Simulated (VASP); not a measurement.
Write the native input for VASP 6.6.1 that does the following.

- Task: single point
- Functional: PBE
- Dispersion: D3(BJ)
- Potentials or basis: VASP PAW PBE potentials, release 64 (Y_sv, As)
- Cutoff: 400 eV
- k mesh: 8 × 8 × 1
- Occupations: methfessel-paxton, width 0.1 eV
- Spin: no spin polarisation
- Dipole correction: yes
- Further INCAR settings: ALGO = Normal; EDIFF = 1e-06; NBANDS = 30; NELMDL = -8

The structure of Y3As2 (an interface model) lies in POSCAR:

```
Y3As2
1.0
    3.5708955110      0.0000000000      0.0000000000
   -1.7854477555      3.0924862268      0.0000000000
    0.0000000000      0.0000000000     23.9178377607
Y As
3 2
Direct
    0.6666666667      0.3333333333      0.2926685961
    0.3333333333      0.6666666667      0.4081152636
    0.6666666667      0.3333333333      0.5279379277
    0.6666666667      0.3333333333      0.6503508264
    0.0000000000      1.0000000000      0.7089124366
```

These files were run (other wordings do the same):

INCAR

```
SYSTEM = Y3As2
PREC = Accurate
ENCUT = 400
EDIFF = 1E-6
ISMEAR = 1
SIGMA = 0.1
LREAL = .FALSE.
LASPH = .TRUE.
NELM = 120
ALGO = Normal
ISIF = 2
LWAVE = .FALSE.
LCHARG = .FALSE.
LDIPOL = .TRUE.
IDIPOL = 3
DIPOL = 0.5 0.5 0.518
GGA = PE
IVDW = 12
NBANDS = 30
GGA_COMPAT = .FALSE.
NELMDL = -8
```

KPOINTS

```
regular mesh
0
G
  8 8 1
  0 0 0
```

Potentials or basis: VASP PAW PBE potentials, release 64 (Y_sv, As).

Launch:

```sh
$ cat potpaw_PBE.64/Y_sv/POTCAR potpaw_PBE.64/As/POTCAR > POTCAR
$ mpirun -np 1 vasp_std > vasp.out
```

Results of the run:

```json
{
 "Largest force": "0.067 eV/Å",
 "Band gap on the k mesh": "zero (an odd number of electrons rules out a gap without spin polarisation)",
 "Dispersion energy per atom": "-0.293 eV"
}
```

It took 5.8 min on 1 thread of Intel Xeon 8481C, with other jobs on the host, peak memory 0.32 GiB.
